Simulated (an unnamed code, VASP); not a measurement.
One calculation of BaO, two programs

```
CELL_PARAMETERS angstrom
0.00000 2.71709 2.71709
2.71709 0.00000 2.71709
2.71709 2.71709 0.00000
ATOMIC_POSITIONS crystal
Ba 0.00000 0.00000 0.00000
O 0.50000 0.50000 0.50000
```

Alike in both runs: functional LDA; k mesh 8 × 8 × 8; occupations fermi-dirac, width 0.02 eV; no spin polarisation.

The unnamed code relaxed the structure, and its values are those at the end. VASP's run is a single point on that final structure, the one shown.

```csv
,VASP,unnamed code
version,VASP 6.6.1,unnamed code
potentials or method,"VASP PAW LDA potentials, release 64 (Ba_sv, O_h)",PAW plane waves
plane-wave cutoff (eV),1340,420
valence electrons in the cell,16,16
```

```csv
,VASP,unnamed code,unnamed code less VASP
gap on the k mesh at the Fermi level (eV),1.60,1.69,+0.087
pressure (GPa),2.2,0.0,-2.19
```

The unnamed code warns that its potentials were made for another functional, while VASP's fit it. LDA's correlation is that of Perdew and Zunger in VASP and of Perdew and Wang (1992) in the unnamed code.

Neither program's run includes spin-orbit coupling.

Run times:

- unnamed code: 4.6 s of wall time on 2 threads of an Arm Neoverse V2, started by `dft run input.yaml --threads 2 --pin off --max-ram 5632MiB --backend cpu --events-out ev --progress --plain --runs-dir out`.

Each run was timed once on a shared host, so it is rough. The unnamed code's time covers its whole relaxation, of 7 steps. The unnamed code was a development build.
